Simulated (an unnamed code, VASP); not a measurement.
**KLi4: VASP beside the unnamed code**

```xyz
5
Lattice="4.7077 0.0000 0.0000 -2.3538 4.0770 0.0000 0.0000 0.0000 4.4941" Properties=species:S:1:pos:R:3 pbc="T T T"
K     0.0000    0.0000    2.2470
Li    0.0000    2.7180    3.3276
Li    0.0000    2.7180    1.1665
Li    2.3538    1.3590    1.1665
Li    2.3538    1.3590    3.3276
```

Alike in both runs: task relaxation of cell and atoms; functional PBE; k mesh 6 × 6 × 4; occupations gaussian, width 0.1 eV; no spin polarisation.

|  | VASP | unnamed code |
| --- | --- | --- |
| version | VASP 6.6.1 | unnamed code |
| potentials or method | VASP PAW PBE potentials, release 64 (K_sv, Li_sv) | scalar-relativistic, plane waves, PAW |
| plane-wave cutoff (eV) | 600 | 420 |
| valence electrons in the cell | 21 | 21 |

VASP gave:

```
gap on the k mesh at the Fermi level, each at its own relaxed structure (eV)  : none
relaxed volume (Å³/atom)                                                      : 28.93
relaxed length of the cell vector where the two differ most in proportion (Å) : 5.497
```

Q: Estimate the unnamed code's values.

A: gap on the k mesh at the Fermi level, each at its own relaxed structure (eV): none; relaxed volume (Å³/atom): 33.22; relaxed length of the cell vector where the two differ most in proportion (Å): 5.807.

A gap of «none» marks a metal or a gap that the smearing closes. One of these differences is far larger than is usual between the two programs; its cause wasn't traced.

Noted on VASP's run: the cutoff is under 1.25 times that of the potentials, so the pressure is a little rough; the volume moved by over 15 %.

Cost of the runs:

- unnamed code: 21 s of wall time on 1 thread of an Intel Xeon Platinum 8488C (Sapphire Rapids), started by `dft run input.yaml --threads 1 --pin off --max-ram 2048MiB --backend cpu --events-out ev --progress --plain --runs-dir out`.

Each time is that of a single run on a host shared with other jobs, which can slow it. The unnamed code's time covers its whole relaxation, of 11 steps. The unnamed code was a development build.
